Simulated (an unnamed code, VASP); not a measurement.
BaCaS2 in VASP and in the unnamed code

```
Ba Ca S
1.0
     4.10125    0.00000    0.00000
     0.00000    4.10125    0.00000
     0.00000    0.00000    5.82300
Ba Ca S
1 1 2
Direct
  0.50000 0.50000 0.50000
  0.00000 0.00000 0.00000
  0.00000 0.00000 0.50000
  0.50000 0.50000 0.00000
```

Alike in both runs: task relaxation of cell and atoms; functional PBE; k mesh 4 × 4 × 3; occupations gaussian, width 0.15 eV; no spin polarisation.

|  | VASP | unnamed code |
| --- | --- | --- |
| version | VASP 6.6.1 | unnamed code |
| potentials or method | VASP PAW PBE potentials, release 64 (Ba_sv, Ca_sv, S) | scalar-relativistic, plane waves, PAW |
| plane-wave cutoff (eV) | 500 | 420 |
| valence electrons in the cell | 32 | 32 |

```csv
,VASP,unnamed code,unnamed code less VASP
"gap on the k mesh at the Fermi level, each at its own relaxed structure (eV)",2.17,2.22,+0.048
relaxed volume (Å³/atom),29.13,28.69,-0.444
relaxed length of the cell vector where the two differ most in proportion (Å),4.352,4.330,-0.0223
```

Neither program's run includes spin-orbit coupling. Noted on VASP's run: the volume moved by over 15 %.

Cost of the runs:

|  | VASP | unnamed code |
| --- | --- | --- |
| wall time | not given | 8.7 s |
| run on | 1 core | 1 thread |
| processor | Intel Xeon 8481C | AMD EPYC 7R43 (Zen 3) |
| launch command | `mpirun -np 1 vasp_std > vasp.out` | `dft run input.yaml --threads 1 --pin off --max-ram 2560MiB --backend cpu --events-out ev --progress --plain --runs-dir out` |

Each run was timed once on a shared host, so it is rough. The unnamed code's time covers its whole relaxation, of 4 steps. The unnamed code was a development build. These times show the scale of the cost.
